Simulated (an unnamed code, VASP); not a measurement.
**Two plane-wave programs on KBr**

```
CELL_PARAMETERS angstrom
0.00000 3.35000 3.35000
3.35000 0.00000 3.35000
3.35000 3.35000 0.00000
ATOMIC_POSITIONS crystal
K 0.00000 0.00000 0.00000
Br 0.50000 0.50000 0.50000
```

Alike in both runs: task single point; functional PBE; k mesh 6 × 6 × 6; occupations fermi-dirac, width 0.02 eV; no spin polarisation.

|  | VASP | unnamed code |
| --- | --- | --- |
| version | VASP 6.6.1 | unnamed-code development build |
| potentials or method | VASP PAW PBE potentials, release 64 (K_sv, Br), cutoff 520 eV | plane waves, PAW datasets (generated hard set |
| valence electrons in the cell | 16 | 26 |

```tsv
	VASP	unnamed code	unnamed code less VASP
gap on the k mesh at the Fermi level (eV)	4.32	4.32	+0.002
```

With one functional, cell and mesh, what is left measures potentials, basis and numerics. VASP's potentials hold 16 valence electrons a cell and the unnamed code's 26, so a difference there can come from the potentials and not from the codes.

Launch command: `mpirun -np 1 vasp_std > vasp.out`.
